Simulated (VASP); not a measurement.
# Cu3Ni (P1) in VASP: single point with PBEsol

Aim: the single point of Cu3Ni with PBEsol.

Program: VASP 6.6.1. These are calculated values, not measurements. Logs are shortened: lines on timing, memory, paths and dates and some standing lists are left out, and cuts for length are marked.

### Step 1. The cell of the first run

The typed cell holds 4 atoms: a = 2.445 Å, b = 2.445 Å, c = 8.246 Å, α = 90.00°, β = 90.00°, γ = 114.86°.

### Step 2. Single point, PBEsol, collinear spin, ferromagnetic start (atoms moved at random)

File INCAR:

```
PREC = Accurate ; ENCUT = 520
EDIFF = 1E-7 ; ISMEAR = -1
SIGMA = 0.05 ; LREAL = F
LASPH = T ; NELM = 150
ALGO = Normal ; ISIF = 2
LWAVE = F ; LCHARG = T
ISPIN = 2 ; MAGMOM = 0.6 0.6 0.6 1
LORBIT = 11 ; LMAXMIX = 4
GGA = PS ; LELF = T
LVHAR = T ; NBANDS = 34
```

File KPOINTS:

```
Automatic mesh
0
Gamma
  12 12 4
```

File POSCAR:

```
Cu3Ni
1.0
    1.3161551000     -2.0603607600      0.0000000000
    1.3161551000      2.0603607600      0.0000000000
    0.0000000000      0.0000000000      8.2458602500
Cu Ni
3 1
Direct
    0.4925440000      0.4972150000      0.2397020000
   -0.0119900000     -0.0227180000      0.5033430000
    0.5092100000      0.5055920000      0.7553810000
   -0.0121330000      0.0091100000      0.0042380000
```

Potentials or basis: VASP PAW PBE potentials, release 64 (Cu, Ni).

Started as:

```sh
cat potpaw_PBE.64/Cu/POTCAR potpaw_PBE.64/Ni/POTCAR > POTCAR
mpirun -np 1 vasp_std > vasp.out
```

OUTCAR:

```text
PREC = Accurate
   ENCUT = 520
   EDIFF = 1E-7
   ISMEAR = -1
   LREAL = F
   LASPH = T
   NELM = 150
   ISIF = 2
   ISPIN = 2
   LORBIT = 11
   GGA = PS

 ion  position               nearest neighbor table
   1  0.493  0.497  0.240-   4 2.34   4 2.35   2 2.52   2 2.56   4 2.81   4 2.86
   2  0.988  0.977  0.503-   3 2.43   3 2.50   1 2.52   1 2.56
   3  0.509  0.506  0.755-   2 2.43   4 2.43   4 2.45   2 2.50   4 2.87
   4  0.988  0.009  0.004-   1 2.34   1 2.35   3 2.43   3 2.45   1 2.81   1 2.86   3 2.87

  LATTYP: Found a base centered orthorhombic cell.
 ALAT       =     2.6323102000
 B/A-ratio  =     1.5654391796
 C/A-ratio  =     3.1325564327

  Lattice vectors:

 A1 = (   1.3161551000,  -2.0603607600,   0.0000000000)
 A2 = (   1.3161551000,   2.0603607600,   0.0000000000)
 A3 = (   0.0000000000,   0.0000000000,   8.2458602500)

Analysis of symmetry for initial positions (statically):
=====================================================================
 Subroutine PRICEL returns:
 Original cell was already a primitive cell.

 Routine SETGRP: Setting up the symmetry group for a
 base centered orthorhombic supercell.

 Subroutine GETGRP returns: Found  1 space group operations
 (whereof  1 operations were pure point group operations)
 out of a pool of  8 trial point group operations.

The static configuration has the point symmetry C_1 .

Analysis of symmetry for dynamics (positions and initial velocities):
=====================================================================
 Subroutine PRICEL returns:
 Original cell was already a primitive cell.

 Routine SETGRP: Setting up the symmetry group for a
 base centered orthorhombic supercell.

 Subroutine GETGRP returns: Found  1 space group operations
 (whereof  1 operations were pure point group operations)
 out of a pool of  8 trial point group operations.

The dynamic configuration has the point symmetry C_1 .

Analysis of structural, dynamic, and magnetic symmetry:
=====================================================================
 Subroutine PRICEL returns:
 Original cell was already a primitive cell.

 Routine SETGRP: Setting up the symmetry group for a
 base centered orthorhombic supercell.

 Subroutine GETGRP returns: Found  1 space group operations
 (whereof  1 operations were pure point group operations)
 out of a pool of  8 trial point group operations.

The overall configuration has the point symmetry C_1 .

 Subroutine INISYM returns: Found  1 space group operations
 (whereof  1 operations are pure point group operations),
 and found     1 'primitive' translations

----------------------------------------------------------------------------------------

                                     Primitive cell

  volume of cell :      44.7215

  direct lattice vectors                    reciprocal lattice vectors
     1.316155100 -2.060360760  0.000000000     0.379894436 -0.242675948  0.000000000
     1.316155100  2.060360760  0.000000000     0.379894436  0.242675948  0.000000000
     0.000000000  0.000000000  8.245860250     0.000000000  0.000000000  0.121272975

  length of vectors
     2.444862104  2.444862104  8.245860250     0.450789750  0.450789750  0.121272975

  position of ions in fractional coordinates (direct lattice)
     0.492544000  0.497215000  0.239702000
     0.988010000  0.977282000  0.503343000
     0.509210000  0.505592000  0.755381000
     0.987867000  0.009110000  0.004238000

  ion indices of the primitive-cell ions
   primitive index   ion index
                 1           1
                 2           2
                 3           3
                 4           4

----------------------------------------------------------------------------------------

 KPOINTS: Automatic mesh

Automatic generation of k-mesh.
 Grid dimensions read from file:
 generate k-points for:   12   12    4

 Generating k-lattice:

  Cartesian coordinates                     Fractional coordinates (reciprocal lattice)
     0.031657870 -0.020222996  0.000000000     0.083333333  0.000000000  0.000000000
     0.031657870  0.020222996  0.000000000     0.000000000  0.083333333  0.000000000
     0.000000000  0.000000000  0.030318244     0.000000000  0.000000000  0.250000000

  Length of vectors
     0.037565812  0.037565812  0.030318244

  Shift w.r.t. Gamma in fractional coordinates (k-lattice)
     0.000000000  0.000000000  0.000000000

 Subroutine IBZKPT returns following result:
 ===========================================

 Found    292 irreducible k-points:

 Following reciprocal coordinates:
            Coordinates               Weight
  0.000000  0.000000  0.000000      1.000000
  0.083333  0.000000  0.000000      2.000000
  0.000000  0.083333  0.000000      2.000000
  0.166667  0.000000  0.000000      2.000000
  0.000000  0.166667  0.000000      2.000000
  0.250000  0.000000  0.000000      2.000000
[... 16 lines left out ...]
  0.500000  0.083333  0.000000      2.000000
  0.083333  0.500000  0.000000      2.000000
 [... further k-points ...]
   k-points           NKPTS =    292   k-points in BZ     NKDIM =    292   number of bands    NBANDS=     34
   number of dos      NEDOS =    301   number of ions     NIONS =      4
   total plane-waves  NPLWV =  20736
   dimension x,y,z NGX =    18 NGY =   18 NGZ =   64
   dimension x,y,z NGXF=    36 NGYF=   36 NGZF=  128
   ions per type =               3   1
   NGX,Y,Z   is equivalent  to a cutoff of  12.24, 12.24, 12.90 a.u.
   NGXF,Y,Z  is equivalent  to a cutoff of  24.48, 24.48, 25.81 a.u.
 SYSTEM =  unknown system
   PREC   = accura    normal or accurate (medium, high low for compatibility)
   ISTART =      0    job   : 0-new  1-cont  2-samecut
   ICHARG =      2    charge: 1-file 2-atom 10-const
   ISPIN  =      2    spin polarized calculation?
   LNONCOLLINEAR =      F non collinear calculations
   LSORBIT =      F    spin-orbit coupling
   LASPH  =      T    aspherical Exc in radial PAW
   ENCUT  =  520.0 eV  38.22 Ry    6.18 a.u.   4.55  4.55 15.33*2*pi/ulx,y,z
   NELM   =    150;   NELMIN=  2; NELMDL= -5     # of ELM steps
   EDIFF  = 0.1E-06   stopping-criterion for ELM
   LREAL  =      F    real-space projection
   EDIFFG = 0.1E-05   stopping-criterion for IOM
   NSW    =      0    number of steps for IOM
   IBRION =     -1    ionic relax: 0-MD 1-quasi-New 2-CG
   NFREE  =      0    steps in history (QN), initial steepest desc. (CG)
   ISIF   =      2    stress and relaxation
   ISYM   =      2    0-nonsym 1-usesym 2-fastsym
   POTIM  = 0.5000    time-step for ionic-motion
   TEBEG  =    0.0;   TEEND  =   0.0 temperature during run
   PSTRESS=    0.0 pullay stress
   NELECT =      43.0000    total number of electrons
   NUPDOWN=      -1.0000    fix difference up-down
   EMIN   =  10.00;   EMAX   =-10.00  energy-range for DOS
   EFERMI =   0.00;   METHOD = LEGACY
   ISMEAR =    -1;   SIGMA  =   0.05  broadening in eV -4-tet -1-fermi 0-gaus
   EFERMI_NEDOS =   21; number of points for ismear=-14 and -15
   IALGO  =     38    algorithm
   IMIX   =      4    mixing-type and parameters
     AMIX     =   0.40;   BMIX     =  1.00
     AMIX_MAG =   1.60;   BMIX_MAG =  1.00
  volume/ion in A,a.u.               =      11.18        75.45
  Fermi-wavevector in a.u.,A,eV,Ry     =   1.615817  3.053452 35.522976  2.610865
  Thomas-Fermi vector in A             =   2.710504
   LORBIT       =     11    0 simple, 1 ext, 2 COOP (PROOUT), +10 PAW based schemes
   GGA     = PS    functional components
   LHFCALC =     F    Hartree Fock is set to
   AEXX    =    0.0000 exact exchange contribution
   IVDW    =     0    specifies the selected vdW correction
   LEPSILON=     F    determine dielectric tensor
   LRPA    =     F    only Hartree local field effects (RPA)
 spin polarized calculation
  energy-cutoff  :      520.00
  volume of cell :       44.72
 maximum number of plane-waves:      1225
   NGX =  9   NGY =  9   NGZ = 31

 number of electron      43.0000012 magnetization      -0.0002966

 number of electron      43.0000012 magnetization       0.0000302

 Free energy of the ion-electron system (eV)
  ---------------------------------------------------
  ext. energy  EPLUGINS =         0.00000000
  ---------------------------------------------------
  free energy    TOTEN  =       -18.84806059 eV

  energy without entropy =      -18.83355687  energy(sigma->0) =      -18.84080873

 E-fermi :   8.1703     XC(G=0): -13.2321

 val. band max:        8.1636184982   @ k =   0.1667  -0.4167   0.0000
 cond. band min:       8.1737223313   @ k =  -0.1667   0.1667   0.5000
 fundamental gap:      0.0101038331
 Fermi energy:         8.1702870226

 spin component 1

 k-point     1 :       0.0000    0.0000    0.0000
  band No.  band energies     occupation
      1      -1.3158      1.00000
      2       0.6997      1.00000
      3       1.0361      1.00000
      4       3.0787      1.00000
      5       4.6852      1.00000
      6       4.6963      1.00000
[... 853 lines left out ...]
     32      23.8373      0.00000
     33      24.2356      0.00000

 [... further k-points ...]

 spin component 2

 k-point     1 :       0.0000    0.0000    0.0000
  band No.  band energies     occupation
      1      -1.3158      1.00000
      2       0.6997      1.00000
      3       1.0361      1.00000
      4       3.0787      1.00000
      5       4.6852      1.00000
      6       4.6963      1.00000
[... 853 lines left out ...]
     32      23.8373      0.00000
     33      24.2356      0.00000

 [... further k-points ...]

 [bands above 33 left out]

------------------------ aborting loop because EDIFF is reached ----------------------------------------

  FORCE on cell =-STRESS in cart. coord.  units (eV):
  Direction    XX          YY          ZZ          XY          YZ          ZX
  --------------------------------------------------------------------------------------
  -------------------------------------------------------------------------------------
  Total        0.1996632     -0.4866691      0.1255110     -0.0006066     -0.0004373      0.0108627
  in kB        7.1530668    -17.4352437      4.4965145     -0.0217302     -0.0156649      0.3891633
  external PRESSURE =      -1.9285541 kB  Pullay stress =       0.0000000 kB

 VOLUME and BASIS-vectors are now :
 -----------------------------------------------------------------------------
  energy-cutoff  :      520.00
  volume of cell :       44.72
      direct lattice vectors                 reciprocal lattice vectors
     1.316155100 -2.060360760  0.000000000     0.379894436 -0.242675948  0.000000000
     1.316155100  2.060360760  0.000000000     0.379894436  0.242675948  0.000000000
     0.000000000  0.000000000  8.245860250     0.000000000  0.000000000  0.121272975

 POSITION                                       TOTAL-FORCE (eV/Angst)
 -----------------------------------------------------------------------------------
      1.30268      0.00962      1.97655        -0.003867     -0.007577      0.828977
      2.58663     -0.02210      4.15050         0.136596     -0.011602     -0.326671
      1.33564     -0.00745      6.22877        -0.146401     -0.009137      0.105938
      1.31218     -2.01659      0.03495         0.013672      0.028316     -0.608244
 -----------------------------------------------------------------------------------
    total drift:                               -0.000458     -0.000106     -0.000136

  FREE ENERGIE OF THE ION-ELECTRON SYSTEM (eV)
  ---------------------------------------------------
  free  energy   TOTEN  =       -18.8480605879 eV

  energy  without entropy=      -18.8335568655  energy(sigma->0) =      -18.84080873

 total charge

# of ion       s       p       d       tot
------------------------------------------
    1        0.471   0.434   9.174  10.079
    2        0.462   0.403   9.173  10.039
    3        0.466   0.425   9.172  10.064
    4        0.492   0.487   8.376   9.355
--------------------------------------------------
tot          1.891   1.749  35.895  39.536

 magnetization (x)

# of ion       s       p       d       tot
------------------------------------------
    1        0.000  -0.000  -0.000  -0.000
    2       -0.000  -0.000   0.000  -0.000
    3        0.000  -0.000  -0.000  -0.000
    4       -0.000  -0.000   0.000   0.000
--------------------------------------------------
tot         -0.000  -0.000   0.000   0.000
```

Run time: 9.4 min. Hardware: 1 thread of Intel Xeon 6975P-C (Granite Rapids), shared host; peak memory 0.66 GiB.

What came out:

* Free energy: -18.8481 eV
* Pressure: -0.2 GPa
* Largest force: 0.829 eV/Å
* Net moment: 0.00 μB per cell
* Valence electrons inside the program's atomic spheres: Cu 10.08, 10.04, 10.06; Ni 9.36

Forces in eV/Å, atoms in the order of the input:
```
Cu  -0.004 -0.008  0.829
Cu   0.137 -0.012 -0.327
Cu  -0.146 -0.009  0.106
Ni   0.014  0.028 -0.608
```

Stress tensor (GPa, compression positive):
```
 0.72  0.00  0.04
 0.00 -1.74  0.00
 0.04  0.00  0.45
```

Levels at points of the mesh, in eV from the Fermi level:
Spin up:
```
           k point  band 20  band 21  band 22  band 23  band 24  band 25
(0.00, 0.00, 0.00)    -1.84    -1.11    -0.89    -0.40    -0.32     4.37
(0.50, 0.00, 0.00)    -0.21    -0.07    -0.04     0.94     1.47     5.40
(0.00, 0.50, 0.00)    -0.21    -0.08    -0.03     0.95     1.47     5.40
(0.50, 0.50, 0.00)    -0.60     0.18     2.92     3.25     4.20     4.85
(0.00, 0.00, 0.50)    -1.80    -1.67    -1.10    -0.40    -0.35     6.93
(0.50, 0.00, 0.50)    -0.06     0.34     0.47     0.83     1.42     6.19
(0.00, 0.50, 0.50)    -0.06     0.31     0.50     0.83     1.41     6.20
(0.50, 0.50, 0.50)     0.18     0.59     0.82     4.16     4.84     5.45
```
Spin down:
```tsv
k point	band 19	band 20	band 21	band 22	band 23	band 24	band 25	band 26
(0.00, 0.00, 0.00)	-1.91	-1.84	-1.11	-0.89	-0.40	-0.32	4.37	12.73
(0.50, 0.00, 0.00)	-0.58	-0.21	-0.07	-0.04	0.94	1.47	5.40	5.68
(0.00, 0.50, 0.00)	-0.58	-0.21	-0.08	-0.03	0.95	1.47	5.40	5.67
(0.50, 0.50, 0.00)	-0.63	-0.60	0.18	2.92	3.25	4.20	4.85	5.66
(0.00, 0.00, 0.50)	-1.92	-1.80	-1.67	-1.10	-0.40	-0.35	6.93	8.02
(0.50, 0.00, 0.50)	-0.62	-0.06	0.34	0.47	0.83	1.42	6.19	6.31
(0.00, 0.50, 0.50)	-0.62	-0.06	0.31	0.50	0.83	1.41	6.20	6.25
(0.50, 0.50, 0.50)	-0.69	0.18	0.59	0.82	4.16	4.84	5.45	6.07
```

Caveat: the cell differs from its parent crystal (atoms moved at random); the moments typed at the start vanished in this run; the PAW data sets were made with another functional, which shifts forces and pressure a little.
